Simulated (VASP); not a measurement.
# P3W in VASP: single point with PBE

Aim: the single point of P3W with PBE.

Program: VASP 6.6.1. These are calculated values, not measurements. Logs are shortened: lines on timing, memory, paths and dates and some standing lists are left out, and cuts for length are marked.

**1. The cell of the first run**

The typed cell holds 4 atoms: a = 4.284 Å, b = 4.284 Å, c = 4.284 Å, α = 120.00°, β = 120.00°, γ = 90.00°.

**2. Single point, PBE**

File INCAR:

```
SYSTEM = P3W
PREC = Accurate
ENCUT = 500
EDIFF = 1E-6
ISMEAR = 0
SIGMA = 0.1
LREAL = .FALSE.
LASPH = .TRUE.
NELM = 120
ALGO = Normal
ISIF = 2
LWAVE = .FALSE.
LCHARG = .TRUE.
GGA = PE
LELF = .TRUE.
LVHAR = .TRUE.
NBANDS = 22
GGA_COMPAT = .FALSE.
```

File KPOINTS:

```
regular mesh
0
G
  6 6 6
  0 0 0
```

File POSCAR:

```
P3W
1.0
   -2.1417987758      2.1417987758      3.0291721363
    2.1417987758     -2.1417987758      3.0291721363
    2.1417987758      2.1417987758     -3.0291721363
P W
3 1
Direct
    0.5000000000      0.5000000000      0.0000000000
    0.2500000000      0.7500000000      0.5000000000
    0.7500000000      0.2500000000      0.5000000000
    0.0000000000      0.0000000000      0.0000000000
```

Potentials or basis: VASP PAW PBE potentials, release 64 (P, W_sv).

Command:

```bash
$ cat potpaw_PBE.64/P/POTCAR potpaw_PBE.64/W_sv/POTCAR > POTCAR
$ mpirun -np 1 vasp_std > vasp.out
```

OUTCAR:

```text
SYSTEM = P3W
   PREC = Accurate
   ENCUT = 500
   EDIFF = 1E-6
   ISMEAR = 0
   LREAL = .FALSE.
   LASPH = .TRUE.
   NELM = 120
   ISIF = 2
   GGA = PE

 ion  position               nearest neighbor table
   1  0.500  0.500  0.000-   2 2.62   3 2.62   2 2.62   3 2.62   2 2.62   3 2.62   2 2.62   3 2.62
                             4 3.03   4 3.03   4 3.03   4 3.03   4 3.03   4 3.03
   2  0.250  0.750  0.500-   4 2.62   1 2.62   1 2.62   4 2.62   1 2.62   4 2.62   4 2.62   1 2.62

   3  0.750  0.250  0.500-   1 2.62   4 2.62   1 2.62   4 2.62   1 2.62   4 2.62   1 2.62   4 2.62

   4  0.000  0.000  0.000-   3 2.62   2 2.62   2 2.62   3 2.62   2 2.62   3 2.62   3 2.62   2 2.62
                             1 3.03   1 3.03   1 3.03   1 3.03   1 3.03   1 3.03

  LATTYP: Found a body centered tetragonal cell.
 ALAT       =     4.2835975516
 C/A-ratio  =     1.4143121989

  Lattice vectors:

 A1 = (  -2.1417987758,   2.1417987758,   3.0291721363)
 A2 = (   2.1417987758,  -2.1417987758,   3.0291721363)
 A3 = (   2.1417987758,   2.1417987758,  -3.0291721363)

Analysis of symmetry for initial positions (statically):
=====================================================================
 Subroutine PRICEL returns:
 Original cell was already a primitive cell.

 Routine SETGRP: Setting up the symmetry group for a
 body centered tetragonal supercell.

 Subroutine GETGRP returns: Found 16 space group operations
 (whereof 16 operations were pure point group operations)
 out of a pool of 16 trial point group operations.

The static configuration has the point symmetry D_4h.

Analysis of symmetry for dynamics (positions and initial velocities):
=====================================================================
 Subroutine PRICEL returns:
 Original cell was already a primitive cell.

 Routine SETGRP: Setting up the symmetry group for a
 body centered tetragonal supercell.

 Subroutine GETGRP returns: Found 16 space group operations
 (whereof 16 operations were pure point group operations)
 out of a pool of 16 trial point group operations.

The dynamic configuration has the point symmetry D_4h.

 Subroutine INISYM returns: Found 16 space group operations
 (whereof 16 operations are pure point group operations),
 and found     1 'primitive' translations

----------------------------------------------------------------------------------------

                                     Primitive cell

  volume of cell :      55.5829

  direct lattice vectors                    reciprocal lattice vectors
    -2.141798776  2.141798776  3.029172136     0.000000000  0.233448635  0.165061600
     2.141798776 -2.141798776  3.029172136     0.233448635  0.000000000  0.165061600
     2.141798776  2.141798776 -3.029172136     0.233448635  0.233448635  0.000000000

  length of vectors
     4.283746937  4.283746937  4.283746937     0.285908371  0.285908371  0.330146225

  position of ions in fractional coordinates (direct lattice)
     0.500000000  0.500000000  0.000000000
     0.250000000  0.750000000  0.500000000
     0.750000000  0.250000000  0.500000000
     0.000000000  0.000000000  0.000000000

  ion indices of the primitive-cell ions
   primitive index   ion index
                 1           1
                 2           2
                 3           3
                 4           4

----------------------------------------------------------------------------------------

 KPOINTS: regular mesh

Automatic generation of k-mesh.
 Grid dimensions read from file:
 generate k-points for:    6    6    6

 Generating k-lattice:

  Cartesian coordinates                     Fractional coordinates (reciprocal lattice)
     0.000000000  0.038908106  0.027510267     0.166666667  0.000000000 -0.000000000
     0.038908106  0.000000000  0.027510267     0.000000000  0.166666667 -0.000000000
     0.038908106  0.038908106  0.000000000     0.000000000  0.000000000  0.166666667

  Length of vectors
     0.047651395  0.047651395  0.055024371

  Shift w.r.t. Gamma in fractional coordinates (k-lattice)
     0.000000000  0.000000000  0.000000000

 Subroutine IBZKPT returns following result:
 ===========================================

 Found     30 irreducible k-points:

 Following reciprocal coordinates:
            Coordinates               Weight
  0.000000  0.000000  0.000000      1.000000
  0.166667 -0.000000  0.000000      8.000000
  0.333333 -0.000000  0.000000      8.000000
  0.500000  0.000000  0.000000      4.000000
  0.166667  0.166667  0.000000      8.000000
  0.333333  0.166667  0.000000     16.000000
[... 16 lines left out ...]
 -0.333333 -0.333333  0.166667      8.000000
 -0.166667 -0.333333  0.166667      8.000000
 [... further k-points ...]
   k-points           NKPTS =     30   k-points in BZ     NKDIM =     30   number of bands    NBANDS=     22
   number of dos      NEDOS =    301   number of ions     NIONS =      4
   total plane-waves  NPLWV =  32768
   dimension x,y,z NGX =    32 NGY =   32 NGZ =   32
   dimension x,y,z NGXF=    64 NGYF=   64 NGZF=   64
   ions per type =               3   1
   NGX,Y,Z   is equivalent  to a cutoff of  12.42, 12.42, 12.42 a.u.
   NGXF,Y,Z  is equivalent  to a cutoff of  24.84, 24.84, 24.84 a.u.
 SYSTEM =  P3W
   PREC   = accura    normal or accurate (medium, high low for compatibility)
   ISTART =      0    job   : 0-new  1-cont  2-samecut
   ICHARG =      2    charge: 1-file 2-atom 10-const
   ISPIN  =      1    spin polarized calculation?
   LNONCOLLINEAR =      F non collinear calculations
   LSORBIT =      F    spin-orbit coupling
   LASPH  =      T    aspherical Exc in radial PAW
   ENCUT  =  500.0 eV  36.75 Ry    6.06 a.u.   7.81  7.81  7.81*2*pi/ulx,y,z
   NELM   =    120;   NELMIN=  2; NELMDL= -5     # of ELM steps
   EDIFF  = 0.1E-05   stopping-criterion for ELM
   LREAL  =      F    real-space projection
   EDIFFG = 0.1E-04   stopping-criterion for IOM
   NSW    =      0    number of steps for IOM
   IBRION =     -1    ionic relax: 0-MD 1-quasi-New 2-CG
   NFREE  =      0    steps in history (QN), initial steepest desc. (CG)
   ISIF   =      2    stress and relaxation
   ISYM   =      2    0-nonsym 1-usesym 2-fastsym
   POTIM  = 0.5000    time-step for ionic-motion
   TEBEG  =    0.0;   TEEND  =   0.0 temperature during run
   PSTRESS=    0.0 pullay stress
   NELECT =      29.0000    total number of electrons
   NUPDOWN=      -1.0000    fix difference up-down
   EMIN   =  10.00;   EMAX   =-10.00  energy-range for DOS
   EFERMI =   0.00;   METHOD = LEGACY
   ISMEAR =     0;   SIGMA  =   0.10  broadening in eV -4-tet -1-fermi 0-gaus
   EFERMI_NEDOS =   21; number of points for ismear=-14 and -15
   IALGO  =     38    algorithm
   IMIX   =      4    mixing-type and parameters
     AMIX     =   0.40;   BMIX     =  1.00
     AMIX_MAG =   1.60;   BMIX_MAG =  1.00
  volume/ion in A,a.u.               =      13.90        93.77
  Fermi-wavevector in a.u.,A,eV,Ry     =   1.317934  2.490535 23.632648  1.736951
  Thomas-Fermi vector in A             =   2.447940
   LORBIT       =      0    0 simple, 1 ext, 2 COOP (PROOUT), +10 PAW based schemes
   GGA     = PE    functional components
   LHFCALC =     F    Hartree Fock is set to
   AEXX    =    0.0000 exact exchange contribution
   IVDW    =     0    specifies the selected vdW correction
   LEPSILON=     F    determine dielectric tensor
   LRPA    =     F    only Hartree local field effects (RPA)
 non-spin polarized calculation
 Gauss-broadening in eV      SIGMA  =   0.10
  energy-cutoff  :      500.00
  volume of cell :       55.58
 maximum number of plane-waves:      1420
   NGX = 15   NGY = 15   NGZ = 15

 number of electron      28.9999998 magnetization

 Free energy of the ion-electron system (eV)
  ---------------------------------------------------
  ext. energy  EPLUGINS =         0.00000000
  ---------------------------------------------------
  free energy    TOTEN  =       -27.34528488 eV

  energy without entropy =      -27.33555315  energy(sigma->0) =      -27.34041902

 E-fermi :  10.7194     XC(G=0): -12.3879

 val. band max:       10.6829556544   @ k =   0.1667   0.1667   0.0000
 cond. band min:      11.0482972405   @ k =  -0.3333   0.3333   0.0000
 fundamental gap:      0.3653415861
 Fermi energy:        10.7193500941

 k-point     1 :       0.0000    0.0000    0.0000
  band No.  band energies     occupation
      1     -63.0511      2.00000
      2     -27.2662      2.00000
      3     -27.2662      2.00000
      4     -27.2662      2.00000
      5      -4.8636      2.00000
      6       3.2697      2.00000
[... 14 lines left out ...]
     21      15.4241      0.00000
     22      18.4017      0.00000

 k-point     2 :       0.1667   -0.0000    0.0000
  band No.  band energies     occupation
      1     -63.0510      2.00000
      2     -27.2712      2.00000
      3     -27.2669      2.00000
      4     -27.2669      2.00000
      5      -4.5240      2.00000
      6       1.9541      2.00000
[... 14 lines left out ...]
     21      16.3015      0.00000
     22      19.6582      0.00000

 k-point     3 :       0.3333   -0.0000    0.0000
  band No.  band energies     occupation
      1     -63.0509      2.00000
      2     -27.2814      2.00000
      3     -27.2684      2.00000
      4     -27.2683      2.00000
      5      -3.5565      2.00000
      6      -0.0522      2.00000
[... 14 lines left out ...]
     21      16.1886      0.00000
     22      17.7757      0.00000
[... 476 lines left out ...]
 k-point    23 :      -0.3333   -0.3333    0.1667
  band No.  band energies     occupation
      1     -63.0508      2.00000
      2     -27.2814      2.00000
      3     -27.2744      2.00000
      4     -27.2707      2.00000
      5      -2.7586      2.00000
      6       0.1677      2.00000
[... 14 lines left out ...]
     21      16.7033      0.00000
     22      17.0468      0.00000

 k-point    24 :      -0.1667   -0.3333    0.1667
  band No.  band energies     occupation
      1     -63.0509      2.00000
      2     -27.2786      2.00000
      3     -27.2698      2.00000
      4     -27.2696      2.00000
      5      -3.6570      2.00000
      6       0.6763      2.00000
[... 14 lines left out ...]
     21      17.6335      0.00000
     22      17.9856      0.00000

 [... further k-points ...]

------------------------ aborting loop because EDIFF is reached ----------------------------------------

  FORCE on cell =-STRESS in cart. coord.  units (eV):
  Direction    XX          YY          ZZ          XY          YZ          ZX
  --------------------------------------------------------------------------------------
  -------------------------------------------------------------------------------------
  Total        0.0341130      0.0341130      0.0323472      0.0000000     -0.0000000      0.0000000
  in kB        0.9833081      0.9833081      0.9324072      0.0000000     -0.0000000      0.0000000
  external PRESSURE =       0.9663411 kB  Pullay stress =       0.0000000 kB

 VOLUME and BASIS-vectors are now :
 -----------------------------------------------------------------------------
  energy-cutoff  :      500.00
  volume of cell :       55.58
      direct lattice vectors                 reciprocal lattice vectors
    -2.141798776  2.141798776  3.029172136     0.000000000  0.233448635  0.165061600
     2.141798776 -2.141798776  3.029172136     0.233448635  0.000000000  0.165061600
     2.141798776  2.141798776 -3.029172136     0.233448635  0.233448635  0.000000000

 POSITION                                       TOTAL-FORCE (eV/Angst)
 -----------------------------------------------------------------------------------
      0.00000      0.00000      3.02917        -0.000000      0.000000     -0.000000
      2.14180      0.00000      1.51459         0.000000     -0.000000      0.000000
      0.00000      2.14180      1.51459         0.000000     -0.000000      0.000000
      0.00000      0.00000      0.00000        -0.000000      0.000000     -0.000000
 -----------------------------------------------------------------------------------
    total drift:                                0.000000     -0.000000     -0.000000

  FREE ENERGIE OF THE ION-ELECTRON SYSTEM (eV)
  ---------------------------------------------------
  free  energy   TOTEN  =       -27.3452848807 eV

  energy  without entropy=      -27.3355531521  energy(sigma->0) =      -27.34041902
```

Wall time 23 s (1 thread of Intel Xeon 8481C, shared host); peak memory 0.19 GiB.

Results:

```
Free energy            : -27.3453 eV
Pressure               : 0.1 GPa
Band gap on the k mesh : zero (an odd number of electrons rules out a gap without spin polarisation)
```

Caveat: spin-orbit coupling is left out, which moves the levels of the heavy elements; an odd number of electrons without spin polarisation forces a metal; a magnetic or distorted state may lie lower.

The gap in the log of VASP goes by the Fermi energy; the results here count the filled bands.